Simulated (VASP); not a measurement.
# TiNi (P4/mmm) in VASP: single point with LDA

Aim: the single point of TiNi with LDA.

Program: VASP 6.6.1. These are calculated values, not measurements. Logs are shortened: lines on timing, memory, paths and dates and some standing lists are left out, and cuts for length are marked.

## (1) The cell of the first run

The structure is tetragonal, space group P4/mmm (No. 123). Conventional cell: a = 2.736 Å, b = 2.736 Å, c = 3.581 Å, α = 90.00°, β = 90.00°, γ = 90.00°. Ti (site symmetry 4/mmm) has 8 Ni at 2.64 Å and 6 Ti at 2.74 to 3.58 Å within 3.6 Å. Ni (site symmetry 4/mmm) has 8 Ti at 2.64 Å and 6 Ni at 2.74 to 3.58 Å within 3.6 Å.

## (2) Single point, LDA, collinear spin, ferromagnetic start

File INCAR:

```
SYSTEM = TiNi
PREC = Accurate
ENCUT = 600
EDIFF = 1E-6
ISMEAR = -1
SIGMA = 0.08
LREAL = .False.
LASPH = .True.
NELM = 200
ALGO = Normal
ISIF = 2
LWAVE = .False.
LCHARG = .False.
ISPIN = 2
MAGMOM = 1.6 1.6
LORBIT = 11
NUPDOWN = 3.2
LMAXMIX = 4
NBANDS = 22
GGA_COMPAT = .False.
```

File KPOINTS:

```
Automatic mesh
0
Gamma
  12 12 9
  0 0 0
```

File POSCAR:

```
TiNi
1.0
    2.7358030000      0.0000000000      0.0000000000
    0.0000000000      2.7358030000      0.0000000000
    0.0000000000      0.0000000000      3.5814100000
Ti Ni
1 1
Direct
    0.5000000000      0.5000000000      0.5000000000
    0.0000000000      0.0000000000      0.0000000000
```

Potentials or basis: VASP PAW LDA potentials, release 64 (Ti_sv, Ni).

Started as:

```
cat potpaw_LDA.64/Ti_sv/POTCAR potpaw_LDA.64/Ni/POTCAR > POTCAR
mpirun -np 1 vasp_std > vasp.out
```

OUTCAR:

```text
SYSTEM = TiNi
   PREC = Accurate
   ENCUT = 600
   EDIFF = 1E-6
   ISMEAR = -1
   LREAL = .False.
   LASPH = .True.
   NELM = 200
   ISIF = 2
   ISPIN = 2
   LORBIT = 11
   NUPDOWN = 3.2

 ion  position               nearest neighbor table
   1  0.500  0.500  0.500-   2 2.64   2 2.64   2 2.64   2 2.64   2 2.64   2 2.64   2 2.64   2 2.64

   2  0.000  0.000  0.000-   1 2.64   1 2.64   1 2.64   1 2.64   1 2.64   1 2.64   1 2.64   1 2.64

  LATTYP: Found a simple tetragonal cell.
 ALAT       =     2.7358030000
 C/A-ratio  =     1.3090891413

  Lattice vectors:

 A1 = (   2.7358030000,   0.0000000000,   0.0000000000)
 A2 = (   0.0000000000,   2.7358030000,   0.0000000000)
 A3 = (   0.0000000000,   0.0000000000,   3.5814100000)

Analysis of symmetry for initial positions (statically):
=====================================================================
 Subroutine PRICEL returns:
 Original cell was already a primitive cell.

 Routine SETGRP: Setting up the symmetry group for a
 simple tetragonal supercell.

 Subroutine GETGRP returns: Found 16 space group operations
 (whereof 16 operations were pure point group operations)
 out of a pool of 16 trial point group operations.

The static configuration has the point symmetry D_4h.

Analysis of symmetry for dynamics (positions and initial velocities):
=====================================================================
 Subroutine PRICEL returns:
 Original cell was already a primitive cell.

 Routine SETGRP: Setting up the symmetry group for a
 simple tetragonal supercell.

 Subroutine GETGRP returns: Found 16 space group operations
 (whereof 16 operations were pure point group operations)
 out of a pool of 16 trial point group operations.

The dynamic configuration has the point symmetry D_4h.

Analysis of structural, dynamic, and magnetic symmetry:
=====================================================================
 Subroutine PRICEL returns:
 Original cell was already a primitive cell.

 Routine SETGRP: Setting up the symmetry group for a
 simple tetragonal supercell.

 Subroutine GETGRP returns: Found 16 space group operations
 (whereof 16 operations were pure point group operations)
 out of a pool of 16 trial point group operations.

The overall configuration has the point symmetry D_4h.

 Subroutine INISYM returns: Found 16 space group operations
 (whereof 16 operations are pure point group operations),
 and found     1 'primitive' translations

----------------------------------------------------------------------------------------

                                     Primitive cell

  volume of cell :      26.8055

  direct lattice vectors                    reciprocal lattice vectors
     2.735803000  0.000000000  0.000000000     0.365523395  0.000000000  0.000000000
     0.000000000  2.735803000  0.000000000     0.000000000  0.365523395  0.000000000
     0.000000000  0.000000000  3.581410000     0.000000000  0.000000000  0.279219637

  length of vectors
     2.735803000  2.735803000  3.581410000     0.365523395  0.365523395  0.279219637

  position of ions in fractional coordinates (direct lattice)
     0.500000000  0.500000000  0.500000000
     0.000000000  0.000000000  0.000000000

  ion indices of the primitive-cell ions
   primitive index   ion index
                 1           1
                 2           2

----------------------------------------------------------------------------------------

 KPOINTS: Automatic mesh

Automatic generation of k-mesh.
 Grid dimensions read from file:
 generate k-points for:   12   12    9

 Generating k-lattice:

  Cartesian coordinates                     Fractional coordinates (reciprocal lattice)
     0.030460283  0.000000000  0.000000000     0.083333333  0.000000000  0.000000000
     0.000000000  0.030460283  0.000000000     0.000000000  0.083333333  0.000000000
     0.000000000  0.000000000  0.031024404     0.000000000  0.000000000  0.111111111

  Length of vectors
     0.030460283  0.030460283  0.031024404

  Shift w.r.t. Gamma in fractional coordinates (k-lattice)
     0.000000000  0.000000000  0.000000000

 Subroutine IBZKPT returns following result:
 ===========================================

 Found    140 irreducible k-points:

 Following reciprocal coordinates:
            Coordinates               Weight
  0.000000  0.000000  0.000000      1.000000
  0.083333  0.000000  0.000000      4.000000
  0.166667  0.000000  0.000000      4.000000
  0.250000  0.000000  0.000000      4.000000
  0.333333  0.000000  0.000000      4.000000
  0.416667  0.000000  0.000000      4.000000
[... 16 lines left out ...]
  0.333333  0.333333  0.000000      4.000000
  0.416667  0.333333  0.000000      8.000000
 [... further k-points ...]
   k-points           NKPTS =    140   k-points in BZ     NKDIM =    140   number of bands    NBANDS=     22
   number of dos      NEDOS =    301   number of ions     NIONS =      2
   total plane-waves  NPLWV =  17280
   dimension x,y,z NGX =    24 NGY =   24 NGZ =   30
   dimension x,y,z NGXF=    48 NGYF=   48 NGZF=   60
   ions per type =               1   1
   NGX,Y,Z   is equivalent  to a cutoff of  14.58, 14.58, 13.93 a.u.
   NGXF,Y,Z  is equivalent  to a cutoff of  29.17, 29.17, 27.85 a.u.
 SYSTEM =  TiNi
   PREC   = accura    normal or accurate (medium, high low for compatibility)
   ISTART =      0    job   : 0-new  1-cont  2-samecut
   ICHARG =      2    charge: 1-file 2-atom 10-const
   ISPIN  =      2    spin polarized calculation?
   LNONCOLLINEAR =      F non collinear calculations
   LSORBIT =      F    spin-orbit coupling
   LASPH  =      T    aspherical Exc in radial PAW
   ENCUT  =  600.0 eV  44.10 Ry    6.64 a.u.   5.46  5.46  7.15*2*pi/ulx,y,z
   NELM   =    200;   NELMIN=  2; NELMDL= -5     # of ELM steps
   EDIFF  = 0.1E-05   stopping-criterion for ELM
   LREAL  =      F    real-space projection
   EDIFFG = 0.1E-04   stopping-criterion for IOM
   NSW    =      0    number of steps for IOM
   IBRION =     -1    ionic relax: 0-MD 1-quasi-New 2-CG
   NFREE  =      0    steps in history (QN), initial steepest desc. (CG)
   ISIF   =      2    stress and relaxation
   ISYM   =      2    0-nonsym 1-usesym 2-fastsym
   POTIM  = 0.5000    time-step for ionic-motion
   TEBEG  =    0.0;   TEEND  =   0.0 temperature during run
   PSTRESS=    0.0 pullay stress
   NELECT =      22.0000    total number of electrons
   NUPDOWN=       3.2000    fix difference up-down
   EMIN   =  10.00;   EMAX   =-10.00  energy-range for DOS
   EFERMI =   0.00;   METHOD = LEGACY
   ISMEAR =    -1;   SIGMA  =   0.08  broadening in eV -4-tet -1-fermi 0-gaus
   EFERMI_NEDOS =   21; number of points for ismear=-14 and -15
   IALGO  =     38    algorithm
   IMIX   =      4    mixing-type and parameters
     AMIX     =   0.40;   BMIX     =  1.00
     AMIX_MAG =   1.60;   BMIX_MAG =  1.00
  volume/ion in A,a.u.               =      13.40        90.45
  Fermi-wavevector in a.u.,A,eV,Ry     =   1.532761  2.896499 31.964941  2.349357
  Thomas-Fermi vector in A             =   2.639922
   LORBIT       =     11    0 simple, 1 ext, 2 COOP (PROOUT), +10 PAW based schemes
   GGA     = CA    functional components
   LHFCALC =     F    Hartree Fock is set to
   AEXX    =    0.0000 exact exchange contribution
   IVDW    =     0    specifies the selected vdW correction
   LEPSILON=     F    determine dielectric tensor
   LRPA    =     F    only Hartree local field effects (RPA)
 spin polarized calculation
  energy-cutoff  :      600.00
  volume of cell :       26.81
 maximum number of plane-waves:       914
 NGX is ok and might be reduce to    24

 number of electron      22.0000013 magnetization       3.2000004

 Free energy of the ion-electron system (eV)
  ---------------------------------------------------
  ext. energy  EPLUGINS =         0.00000000
  ---------------------------------------------------
  free energy    TOTEN  =       -14.32860030 eV

  energy without entropy =      -14.28509084  energy(sigma->0) =      -14.30684557

 E-fermi :   7.8306     XC(G=0): -12.7376

 val. band max:       10.3535694131   @ k =   0.4167   0.2500   0.2222
 cond. band min:       7.8401516016   @ k =   0.4167   0.3333   0.0000
 fundamental gap:     -2.5134178115
 Fermi energy:        10.3557199285

 spin component 1

 k-point     1 :       0.0000    0.0000    0.0000
  band No.  band energies     occupation
      1     -46.8558      1.00000
      2     -23.4744      1.00000
      3     -23.1958      1.00000
      4     -23.1958      1.00000
      5       1.1174      1.00000
      6       4.6362      1.00000
[... 14 lines left out ...]
     21      27.7207      0.00000
     22      29.3310      0.00000

 k-point     2 :       0.0833    0.0000    0.0000
  band No.  band energies     occupation
      1     -46.8497      1.00000
      2     -23.4694      1.00000
      3     -23.2429      1.00000
      4     -23.1919      1.00000
      5       1.2796      1.00000
      6       4.7153      1.00000
[... 14 lines left out ...]
     21      27.7466      0.00000
     22      30.1382      0.00000

 k-point     3 :       0.1667    0.0000    0.0000
  band No.  band energies     occupation
      1     -46.8331      1.00000
      2     -23.4558      1.00000
      3     -23.3702      1.00000
      4     -23.1810      1.00000
      5       1.7520      1.00000
      6       4.9244      1.00000
[... 14 lines left out ...]
     21      27.5367      0.00000
     22      29.2115      0.00000
[... 476 lines left out ...]
 k-point    23 :       0.3333    0.3333    0.0000
  band No.  band energies     occupation
      1     -46.7215      1.00000
      2     -23.6474      1.00000
      3     -23.6292      1.00000
      4     -23.3601      1.00000
      5       4.4913      1.00000
      6       5.1716      1.00000
[... 14 lines left out ...]
     21      24.9009      0.00000
     22      25.0965      0.00000

 k-point    24 :       0.4167    0.3333    0.0000
  band No.  band energies     occupation
      1     -46.7053      1.00000
      2     -23.7534      1.00000
      3     -23.6207      1.00000
      4     -23.3458      1.00000
      5       4.6398      1.00000
      6       5.0066      1.00000
[... 14 lines left out ...]
     21      23.9218      0.00000
     22      24.4816      0.00000

 [... further k-points ...]

 spin component 2

 k-point     1 :       0.0000    0.0000    0.0000
  band No.  band energies     occupation
      1     -45.6316      1.00000
      2     -22.2860      1.00000
      3     -21.9631      1.00000
      4     -21.9631      1.00000
      5       1.9743      1.00000
      6       5.7068      1.00000
[... 14 lines left out ...]
     21      28.7333      0.00000
     22      30.2665      0.00000

 k-point     2 :       0.0833    0.0000    0.0000
  band No.  band energies     occupation
      1     -45.6256      1.00000
      2     -22.2809      1.00000
      3     -22.0096      1.00000
      4     -21.9591      1.00000
      5       2.1356      1.00000
      6       5.7863      1.00000
[... 14 lines left out ...]
     21      28.7574      0.00000
     22      31.0644      0.00000

 k-point     3 :       0.1667    0.0000    0.0000
  band No.  band energies     occupation
      1     -45.6092      1.00000
      2     -22.2672      1.00000
      3     -22.1353      1.00000
      4     -21.9482      1.00000
      5       2.6061      1.00000
      6       5.9991      1.00000
[... 14 lines left out ...]
     21      28.5333      0.00000
     22      30.2186      0.00000
[... 476 lines left out ...]
 k-point    23 :       0.3333    0.3333    0.0000
  band No.  band energies     occupation
      1     -45.4991      1.00000
      2     -22.4079      1.00000
      3     -22.3892      1.00000
      4     -22.1710      1.00000
      5       5.4079      1.00000
      6       6.1348      1.00000
[... 14 lines left out ...]
     21      26.0031      0.00000
     22      26.0669      0.00000

 k-point    24 :       0.4167    0.3333    0.0000
  band No.  band energies     occupation
      1     -45.4831      1.00000
      2     -22.5122      1.00000
      3     -22.3808      1.00000
      4     -22.1566      1.00000
      5       5.6020      1.00000
      6       5.9327      1.00000
[... 14 lines left out ...]
     21      25.0771      0.00000
     22      25.4183      0.00000

 [... further k-points ...]

------------------------ aborting loop because EDIFF is reached ----------------------------------------

  FORCE on cell =-STRESS in cart. coord.  units (eV):
  Direction    XX          YY          ZZ          XY          YZ          ZX
  --------------------------------------------------------------------------------------
  -------------------------------------------------------------------------------------
  Total        0.3734137      0.3734137      0.3273466      0.0000000      0.0000000      0.0000000
  in kB       22.3191213     22.3191213     19.5656692      0.0000000      0.0000000      0.0000000
  external PRESSURE =      21.4013040 kB  Pullay stress =       0.0000000 kB

 VOLUME and BASIS-vectors are now :
 -----------------------------------------------------------------------------
  energy-cutoff  :      600.00
  volume of cell :       26.81
      direct lattice vectors                 reciprocal lattice vectors
     2.735803000  0.000000000  0.000000000     0.365523395  0.000000000  0.000000000
     0.000000000  2.735803000  0.000000000     0.000000000  0.365523395  0.000000000
     0.000000000  0.000000000  3.581410000     0.000000000  0.000000000  0.279219637

 POSITION                                       TOTAL-FORCE (eV/Angst)
 -----------------------------------------------------------------------------------
      1.36790      1.36790      1.79070         0.000000      0.000000      0.000000
      0.00000      0.00000      0.00000         0.000000      0.000000      0.000000
 -----------------------------------------------------------------------------------
    total drift:                                0.000000      0.000000     -0.000000

  FREE ENERGIE OF THE ION-ELECTRON SYSTEM (eV)
  ---------------------------------------------------
  free  energy   TOTEN  =       -14.3286003021 eV

  energy  without entropy=      -14.2850908370  energy(sigma->0) =      -14.30684557

 total charge

# of ion       s       p       d       tot
------------------------------------------
    1        2.225   6.145   2.045  10.415
    2        0.563   0.457   8.281   9.302
--------------------------------------------------
tot          2.788   6.602  10.326  19.716

 magnetization (x)

# of ion       s       p       d       tot
------------------------------------------
    1        0.035   0.087   1.364   1.486
    2        0.037   0.216   0.897   1.151
--------------------------------------------------
tot          0.072   0.303   2.261   2.637
```

It took 3.1 min on 1 thread of Oxide Virtual Turin-like, shared host; peak memory 0.23 GiB.

What came out:

| Quantity | Value |
| --- | --- |
| Free energy | -14.3286 eV |
| Pressure | 2.1 GPa |
| Net moment | 3.20 μB per cell |
| Site moments | Ti +1.49; Ni +1.15 μB |
| Valence electrons inside the program's atomic spheres | Ti 10.41; Ni 9.30 |

Caveat: the total moment is fixed, so each spin has its own Fermi level and the state may be an excited one.
